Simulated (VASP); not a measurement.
# Sc3InSn (Pm-3m) in VASP: single point with LDA

Aim: the single point of Sc3InSn with LDA.

Everything below comes from runs of VASP 6.6.1. Logs are shortened: lines on timing, memory, paths and dates and some standing lists are left out, and cuts for length are marked.

## (1) The cell of the first run

The structure is cubic, space group Pm-3m (No. 221). The conventional cell has a = 5.111 Å, b = 5.111 Å, c = 5.111 Å, α = 90.00°, β = 90.00°, γ = 90.00°. Sn (site symmetry m-3m) has 12 Sc at 3.61 Å and 8 In at 4.43 Å within 4.7 Å. In (site symmetry m-3m) has 6 Sc at 2.56 Å within 3.4 Å. Within 3.4 Å of Sc (site symmetry 4/mmm) lie 2 In at 2.56 Å.

## (2) Single point, LDA

INCAR reads:

```
PREC = Accurate ; ENCUT = 500
EDIFF = 1E-6 ; ISMEAR = 0
SIGMA = 0.05 ; LREAL = F
LASPH = T ; NELM = 120
ALGO = Normal ; ISIF = 2
LWAVE = F ; LCHARG = F
GGA = CA ; NBANDS = 38
GGA_COMPAT = F
```

KPOINTS reads:

```
Automatic mesh
0
Gamma
  5 5 5
```

POSCAR reads:

```
Sc3InSn
1.0
    5.1114662646      0.0000000000      0.0000000000
    0.0000000000      5.1114662646      0.0000000000
    0.0000000000      0.0000000000      5.1114662646
Sn In Sc
1 1 3
Direct
    0.0000000000      0.0000000000      0.0000000000
    0.5000000000      0.5000000000      0.5000000000
    0.5000000000      0.5000000000      0.0000000000
    0.0000000000      0.5000000000      0.5000000000
    0.5000000000      0.0000000000      0.5000000000
```

Potentials or basis: VASP PAW LDA potentials, release 64 (Sn_d, In_d, Sc_sv).

The run is started by

```bash
$ cat potpaw_LDA.64/Sn_d/POTCAR potpaw_LDA.64/In_d/POTCAR potpaw_LDA.64/Sc_sv/POTCAR > POTCAR
$ mpirun -np 1 vasp_std > vasp.out
```

OUTCAR:

```text
PREC = Accurate
   ENCUT = 500
   EDIFF = 1E-6
   ISMEAR = 0
   LREAL = F
   LASPH = T
   NELM = 120
   ISIF = 2
   GGA = CA

 ion  position               nearest neighbor table
   1  0.000  0.000  0.000-
   2  0.500  0.500  0.500-   3 2.56   4 2.56   5 2.56   3 2.56   5 2.56   4 2.56
   3  0.500  0.500  0.000-   2 2.56   2 2.56
   4  0.000  0.500  0.500-   2 2.56   2 2.56
   5  0.500  0.000  0.500-   2 2.56   2 2.56

  LATTYP: Found a simple cubic cell.
 ALAT       =     5.1114662646

  Lattice vectors:

 A1 = (   5.1114662646,   0.0000000000,   0.0000000000)
 A2 = (   0.0000000000,   5.1114662646,   0.0000000000)
 A3 = (   0.0000000000,   0.0000000000,   5.1114662646)

Analysis of symmetry for initial positions (statically):
=====================================================================
 Subroutine PRICEL returns:
 Original cell was already a primitive cell.

 Routine SETGRP: Setting up the symmetry group for a
 simple cubic supercell.

 Subroutine GETGRP returns: Found 48 space group operations
 (whereof 48 operations were pure point group operations)
 out of a pool of 48 trial point group operations.

The static configuration has the point symmetry O_h .

Analysis of symmetry for dynamics (positions and initial velocities):
=====================================================================
 Subroutine PRICEL returns:
 Original cell was already a primitive cell.

 Routine SETGRP: Setting up the symmetry group for a
 simple cubic supercell.

 Subroutine GETGRP returns: Found 48 space group operations
 (whereof 48 operations were pure point group operations)
 out of a pool of 48 trial point group operations.

The dynamic configuration has the point symmetry O_h .

 Subroutine INISYM returns: Found 48 space group operations
 (whereof 48 operations are pure point group operations),
 and found     1 'primitive' translations

----------------------------------------------------------------------------------------

                                     Primitive cell

  volume of cell :     133.5477

  direct lattice vectors                    reciprocal lattice vectors
     5.111466265  0.000000000  0.000000000     0.195638580  0.000000000  0.000000000
     0.000000000  5.111466265  0.000000000     0.000000000  0.195638580  0.000000000
     0.000000000  0.000000000  5.111466265     0.000000000  0.000000000  0.195638580

  length of vectors
     5.111466265  5.111466265  5.111466265     0.195638580  0.195638580  0.195638580

  position of ions in fractional coordinates (direct lattice)
     0.000000000  0.000000000  0.000000000
     0.500000000  0.500000000  0.500000000
     0.500000000  0.500000000  0.000000000
     0.000000000  0.500000000  0.500000000
     0.500000000  0.000000000  0.500000000

  ion indices of the primitive-cell ions
   primitive index   ion index
                 1           1
                 2           2
                 3           3
                 4           4
                 5           5

----------------------------------------------------------------------------------------

 KPOINTS: Automatic mesh

Automatic generation of k-mesh.
 Grid dimensions read from file:
 generate k-points for:    5    5    5

 Generating k-lattice:

  Cartesian coordinates                     Fractional coordinates (reciprocal lattice)
     0.039127716  0.000000000  0.000000000     0.200000000  0.000000000  0.000000000
     0.000000000  0.039127716  0.000000000     0.000000000  0.200000000  0.000000000
     0.000000000  0.000000000  0.039127716     0.000000000  0.000000000  0.200000000

  Length of vectors
     0.039127716  0.039127716  0.039127716

  Shift w.r.t. Gamma in fractional coordinates (k-lattice)
     0.000000000  0.000000000  0.000000000

 Subroutine IBZKPT returns following result:
 ===========================================

 Found     10 irreducible k-points:

 Following reciprocal coordinates:
            Coordinates               Weight
  0.000000  0.000000  0.000000      1.000000
  0.200000  0.000000  0.000000      6.000000
  0.400000  0.000000  0.000000      6.000000
  0.200000  0.200000  0.000000     12.000000
  0.400000  0.200000  0.000000     24.000000
  0.400000  0.400000  0.000000     12.000000
  0.200000  0.200000  0.200000      8.000000
  0.400000  0.200000  0.200000     24.000000
  0.400000  0.400000  0.200000     24.000000
  0.400000  0.400000  0.400000      8.000000
   k-points           NKPTS =     10   k-points in BZ     NKDIM =     10   number of bands    NBANDS=     38
   number of dos      NEDOS =    301   number of ions     NIONS =      5
   total plane-waves  NPLWV =  64000
   dimension x,y,z NGX =    40 NGY =   40 NGZ =   40
   dimension x,y,z NGXF=    80 NGYF=   80 NGZF=   80
   ions per type =               1   1   3
   NGX,Y,Z   is equivalent  to a cutoff of  13.01, 13.01, 13.01 a.u.
   NGXF,Y,Z  is equivalent  to a cutoff of  26.02, 26.02, 26.02 a.u.
 SYSTEM =  unknown system
   PREC   = accura    normal or accurate (medium, high low for compatibility)
   ISTART =      0    job   : 0-new  1-cont  2-samecut
   ICHARG =      2    charge: 1-file 2-atom 10-const
   ISPIN  =      1    spin polarized calculation?
   LNONCOLLINEAR =      F non collinear calculations
   LSORBIT =      F    spin-orbit coupling
   LASPH  =      T    aspherical Exc in radial PAW
   ENCUT  =  500.0 eV  36.75 Ry    6.06 a.u.   9.32  9.32  9.32*2*pi/ulx,y,z
   NELM   =    120;   NELMIN=  2; NELMDL= -5     # of ELM steps
   EDIFF  = 0.1E-05   stopping-criterion for ELM
   LREAL  =      F    real-space projection
   EDIFFG = 0.1E-04   stopping-criterion for IOM
   NSW    =      0    number of steps for IOM
   IBRION =     -1    ionic relax: 0-MD 1-quasi-New 2-CG
   NFREE  =      0    steps in history (QN), initial steepest desc. (CG)
   ISIF   =      2    stress and relaxation
   ISYM   =      2    0-nonsym 1-usesym 2-fastsym
   POTIM  = 0.5000    time-step for ionic-motion
   TEBEG  =    0.0;   TEEND  =   0.0 temperature during run
   PSTRESS=    0.0 pullay stress
   NELECT =      60.0000    total number of electrons
   NUPDOWN=      -1.0000    fix difference up-down
   EMIN   =  10.00;   EMAX   =-10.00  energy-range for DOS
   EFERMI =   0.00;   METHOD = LEGACY
   ISMEAR =     0;   SIGMA  =   0.05  broadening in eV -4-tet -1-fermi 0-gaus
   EFERMI_NEDOS =   21; number of points for ismear=-14 and -15
   IALGO  =     38    algorithm
   IMIX   =      4    mixing-type and parameters
     AMIX     =   0.40;   BMIX     =  1.00
     AMIX_MAG =   1.60;   BMIX_MAG =  1.00
  volume/ion in A,a.u.               =      26.71       180.24
  Fermi-wavevector in a.u.,A,eV,Ry     =   1.253852  2.369437 21.390343  1.572146
  Thomas-Fermi vector in A             =   2.387685
   LORBIT       =      0    0 simple, 1 ext, 2 COOP (PROOUT), +10 PAW based schemes
   GGA     = CA    functional components
   LHFCALC =     F    Hartree Fock is set to
   AEXX    =    0.0000 exact exchange contribution
   IVDW    =     0    specifies the selected vdW correction
   LEPSILON=     F    determine dielectric tensor
   LRPA    =     F    only Hartree local field effects (RPA)
 non-spin polarized calculation
 Gauss-broadening in eV      SIGMA  =   0.05
  energy-cutoff  :      500.00
  volume of cell :      133.55
 maximum number of plane-waves:      3407
 NGX is ok and might be reduce to    40

 number of electron      59.9999996 magnetization

 Free energy of the ion-electron system (eV)
  ---------------------------------------------------
  ext. energy  EPLUGINS =         0.00000000
  ---------------------------------------------------
  free energy    TOTEN  =       -27.04660693 eV

  energy without entropy =      -27.04172089  energy(sigma->0) =      -27.04416391

 E-fermi :   4.6747     XC(G=0):  -9.9494

 val. band max:        4.6622616971   @ k =   0.2000   0.2000   0.0000
 cond. band min:       4.6994037797   @ k =   0.2000   0.0000   0.0000
 fundamental gap:      0.0371420826
 Fermi energy:         4.6747286951

 k-point     1 :       0.0000    0.0000    0.0000
  band No.  band energies     occupation
      1     -44.6929      2.00000
      2     -44.6752      2.00000
      3     -44.6752      2.00000
      4     -23.7278      2.00000
      5     -23.7278      2.00000
      6     -23.7278      2.00000
[... 30 lines left out ...]
     37       7.0457      0.00000
     38       7.0860      0.00000

 k-point     2 :       0.2000    0.0000    0.0000
  band No.  band energies     occupation
      1     -44.6913      2.00000
      2     -44.6764      2.00000
      3     -44.6752      2.00000
      4     -23.7225      2.00000
      5     -23.7223      2.00000
      6     -23.7223      2.00000
[... 30 lines left out ...]
     37       6.4825      0.00000
     38       7.0633      0.00000

 k-point     3 :       0.4000    0.0000    0.0000
  band No.  band energies     occupation
      1     -44.6878      2.00000
      2     -44.6790      2.00000
      3     -44.6752      2.00000
      4     -23.7107      2.00000
      5     -23.7107      2.00000
      6     -23.7045      2.00000
[... 30 lines left out ...]
     37       6.2264      0.00000
     38       6.5374      0.00000

 k-point     4 :       0.2000    0.2000    0.0000
  band No.  band energies     occupation
      1     -44.6897      2.00000
      2     -44.6768      2.00000
      3     -44.6759      2.00000
      4     -23.7285      2.00000
      5     -23.7168      2.00000
      6     -23.7096      2.00000
[... 30 lines left out ...]
     37       6.4418      0.00000
     38       6.7983      0.00000
[... 129 lines left out ...]
      4     -23.7318      2.00000
      5     -23.7102      2.00000
      6     -23.7092      2.00000
[... 30 lines left out ...]
     37       6.4226      0.00000
     38       6.4498      0.00000

 k-point     9 :       0.4000    0.4000    0.2000
  band No.  band energies     occupation
      1     -44.6826      2.00000
      2     -44.6793      2.00000
      3     -44.6784      2.00000
      4     -23.7417      2.00000
      5     -23.7255      2.00000
      6     -23.7106      2.00000
[... 30 lines left out ...]
     37       6.4437      0.00000
     38       6.5751      0.00000

 k-point    10 :       0.4000    0.4000    0.4000
  band No.  band energies     occupation
      1     -44.6809      2.00000
      2     -44.6792      2.00000
      3     -44.6792      2.00000
      4     -23.7626      2.00000
      5     -23.7262      2.00000
      6     -23.7258      2.00000
[... 30 lines left out ...]
     37       6.3188      0.00000
     38       6.6188      0.00000

------------------------ aborting loop because EDIFF is reached ----------------------------------------

  FORCE on cell =-STRESS in cart. coord.  units (eV):
  Direction    XX          YY          ZZ          XY          YZ          ZX
  --------------------------------------------------------------------------------------
  -------------------------------------------------------------------------------------
  Total        1.1223905      1.1223905      1.1223905      0.0000000     -0.0000000      0.0000000
  in kB       13.4653625     13.4653625     13.4653625      0.0000000     -0.0000000      0.0000000
  external PRESSURE =      13.4653625 kB  Pullay stress =       0.0000000 kB

 VOLUME and BASIS-vectors are now :
 -----------------------------------------------------------------------------
  energy-cutoff  :      500.00
  volume of cell :      133.55
      direct lattice vectors                 reciprocal lattice vectors
     5.111466265  0.000000000  0.000000000     0.195638580  0.000000000  0.000000000
     0.000000000  5.111466265  0.000000000     0.000000000  0.195638580  0.000000000
     0.000000000  0.000000000  5.111466265     0.000000000  0.000000000  0.195638580

 POSITION                                       TOTAL-FORCE (eV/Angst)
 -----------------------------------------------------------------------------------
      0.00000      0.00000      0.00000         0.000000      0.000000      0.000000
      2.55573      2.55573      2.55573         0.000000      0.000000      0.000000
      2.55573      2.55573      0.00000         0.000000      0.000000      0.000000
      0.00000      2.55573      2.55573         0.000000      0.000000      0.000000
      2.55573      0.00000      2.55573         0.000000      0.000000      0.000000
 -----------------------------------------------------------------------------------
    total drift:                               -0.000000      0.000000     -0.000000

  FREE ENERGIE OF THE ION-ELECTRON SYSTEM (eV)
  ---------------------------------------------------
  free  energy   TOTEN  =       -27.0466069303 eV

  energy  without entropy=      -27.0417208931  energy(sigma->0) =      -27.04416391
```

It took 1.7 min on 1 thread of Intel Xeon 8481C, shared host; peak memory 0.22 GiB.

Results:

```
Free energy            : -27.0466 eV
Pressure               : 1.3 GPa
Band gap on the k mesh : zero (bands 30 and 31 overlap by 0.03 eV)
```

Levels at points of the mesh, in eV from the Fermi level:
```
           k point  band 26  band 27  band 28  band 29  band 30  band 31  band 32  band 33  band 34  band 35
(0.00, 0.00, 0.00)    -1.05    -1.05    -0.43    -0.43    -0.04    -0.04    -0.04     1.10     1.66     1.66
```

Caveat: spin-orbit coupling is left out, which moves the levels of the heavy elements.

The gap in the log of VASP goes by the Fermi energy; the results here count the filled bands.